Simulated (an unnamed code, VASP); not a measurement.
# AlAs: VASP and the unnamed code over several settings

```
CELL_PARAMETERS angstrom
0.00000 2.81140 2.81140
2.81140 0.00000 2.81140
2.81140 2.81140 0.00000
ATOMIC_POSITIONS crystal
As 0.75000 0.75000 0.75000
Al 0.00000 0.00000 0.00000
```

Single points on this cell with VASP 6.6.1 and the unnamed code. Each row is one pair of runs. Alike in all rows: spin: off; k mesh: 8 × 8 × 8; smearing: fermi-dirac, width 0.05 eV.

```csv
level,"VASP's potentials, cutoff","unnamed code's potentials, cutoff","gap on the k mesh at the Fermi level (eV), VASP","gap on the k mesh at the Fermi level (eV), the unnamed code","least direct gap on the mesh (eV), VASP","least direct gap on the mesh (eV), the unnamed code","pressure (GPa), VASP","pressure (GPa), the unnamed code"
PBE exchange alone,"VASP PAW PBE potentials, release 64 (As, Al), 500 eV","unnamed-code PAW, 420 eV",1.64,1.65,2.34,2.33,12.6,12.2
PBE+D3(BJ),"VASP PAW PBE potentials, release 64 (As, Al), 500 eV","unnamed-code PAW, 420 eV",1.40,1.41,2.22,2.22,1.9,1.7
BLYP,"VASP PAW PBE potentials, release 64 (As, Al), 500 eV","unnamed-code PAW, 420 eV",1.66,1.67,2.28,2.24,7.1,6.6
r2SCAN,"VASP PAW PBE potentials, release 64 (As, Al), 550 eV","unnamed-code PAW, 500 eV",1.76,1.77,2.88,2.88,2.3,2.4
```

Gap on the k mesh at the fermi level (eV): the two programs differ by at most 0.017; least direct gap on the mesh (eV): the two programs differ by at most 0.036; pressure (GPa): the two programs differ by at most 0.48.

VASP's potentials hold 8 valence electrons a cell and the unnamed code's 18, so a difference there can come from the potentials and not from the codes.

Wall times: PBE+D3(BJ) single point in the unnamed code, 0.84 s on 2 threads; r2SCAN single point in the unnamed code, 2.3 s on 2 threads. Between them, the runs used 1 to 2 threads of various AMD EPYC, Arm Neoverse and Intel Xeon processors. Each time covers all that its run computed. The hosts were shared, and the unnamed code was a development build.
